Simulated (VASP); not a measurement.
A run of VASP 6.6.1 is set up as follows.

INCAR

```
SYSTEM = H7C2N
PREC     = Accurate       ! precision mode
ENCUT    = 520            ! plane-wave cutoff, eV
EDIFF    = 1E-6           ! SCF threshold, eV
ISMEAR   = 0              ! smearing method
SIGMA    = 0.1            ! smearing width, eV
LREAL    = .False.        ! projectors in reciprocal space
LASPH    = .True.         ! aspherical terms in the spheres
NELM     = 120            ! most SCF steps
ALGO     = Normal         ! electronic algorithm
ISIF     = 2              ! what is computed and relaxed
LWAVE    = .False.        ! write WAVECAR
LCHARG   = .False.        ! write CHGCAR
LDIPOL   = .True.       
IDIPOL   = 3            
DIPOL    = 0.5 0.5 0.643
GGA      = PE             ! functional
IVDW     = 12             ! dispersion correction
NBANDS   = 21             ! bands
GGA_COMPAT= .False.      
NELMDL   = -8
```

File KPOINTS:

```
Automatic mesh
0
Gamma
  3 3 1
  0 0 0
```

Contents of POSCAR:

```
H7C2N
1.0
    6.3187499463      0.0000000000      0.0000000000
    0.0000000000      6.3187499463      0.0000000000
    0.0000000000      0.0000000000     24.3055624597
C N H
2 1 7
Direct
    0.0307780605      0.3421938402      0.6462094262
   -0.0133324378      0.7259197147      0.6443900289
   -0.0502091685      0.5253821304      0.6149943657
   -0.0301287961      0.3430530033      0.6887646021
    0.2044868182      0.3456322438      0.6459230268
   -0.0216544247      0.1971395078      0.6251703904
   -0.2123965009      0.5054529324      0.6101784085
   -0.0652913762      0.7157733676      0.6876872254
   -0.1070155693      0.8509782879      0.6236737408
    0.1554270525      0.7660658809      0.6423584981
```

Potentials or basis: VASP PAW PBE potentials, release 64 (C, N, H).

The run is started by

```sh
$ cat potpaw_PBE.64/C/POTCAR potpaw_PBE.64/N/POTCAR potpaw_PBE.64/H/POTCAR > POTCAR
$ mpirun -np 1 vasp_std > vasp.out
```

Q: Predict the largest force.

A: 0.864 eV/Å.

Q: What does it give for the gap between the frontier levels?

A: 3.78 eV (least direct gap 3.82 eV).

Q: Predict the dispersion energy per atom.

A: -0.018 eV.

Forces on the atoms (eV/Å):
```
C   -0.437  0.392 -0.603
C   -0.562 -0.339 -0.561
N   -0.473 -0.112  0.147
H    0.175 -0.197  0.239
H    0.038 -0.021  0.144
H    0.111  0.030  0.134
H    0.710  0.117  0.021
H    0.108  0.177  0.226
H    0.302 -0.133  0.171
H    0.028  0.084  0.082
```

Run time: the PBE+D3(BJ) single point behind this (10 atoms in its input) took 5 min (wall time) on one MPI rank of Intel Xeon Platinum 8259CL (Skylake/Cascade Lake). The host was shared with other jobs, which can slow a run.
